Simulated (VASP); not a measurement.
Here is a VASP 6.6.1 calculation.

Contents of INCAR:

```
SYSTEM = Pd
  PREC = Accurate
  ENCUT = 500
  EDIFF = 1E-6
  ISMEAR = -1
  SIGMA = 0.05
  LREAL = .FALSE.
  LASPH = .TRUE.
  NELM = 200
  ALGO = Normal
  ISIF = 2
  LWAVE = .FALSE.
  LCHARG = .TRUE.
  ISPIN = 2
  MAGMOM = 0.5 0.5 0.5
  LORBIT = 11
  LMAXMIX = 4
  GGA = B5
  ALDAX = 1.0
  AGGAX = 1.0
  AGGAC = 1.0
  ALDAC = 0.0
  LELF = .TRUE.
  LVHAR = .TRUE.
  NBANDS = 26
  GGA_COMPAT = .FALSE.
```

Contents of KPOINTS:

```
Automatic mesh
0
G
  9 9 13
  0 0 0
```

Contents of POSCAR:

```
Pd
1.0
    4.6080167422      0.0000000000      0.0000000000
   -2.3040083711      3.9906595598      0.0000000000
    0.0000000000      0.0000000000      2.7245426904
Pd
3
Direct
    0.0000000000      1.0000000000      1.0000000000
    0.3333333333      0.6666666667      0.5000000000
    0.6666666667      0.3333333333      0.5000000000
```

Potentials or basis: VASP PAW PBE potentials, release 64 (Pd).

The run is started by

```bash
$ cat potpaw_PBE.64/Pd/POTCAR > POTCAR
$ mpirun -np 1 vasp_std > vasp.out
```

Question: Predict the net moment.

Answer: 0.26 μB per cell.

Question: Estimate the site moments.

Answer: Pd +0.09 μB.

Question: What does it give for the pressure?

Answer: 0.4 GPa.

Stress tensor (GPa, compression positive):
```
0.30 0.00 0.00
0.00 0.30 0.00
0.00 0.00 0.73
```

Caveat: a moment this small can come from the mesh or the smearing; the PAW data sets were made with another functional, which shifts forces and pressure a little.

Cost: the BLYP single point behind this (3 atoms in its input) took 3.1 min (wall time) on one MPI rank of virtual AMD Turin. The host was shared with other jobs, which can slow a run.
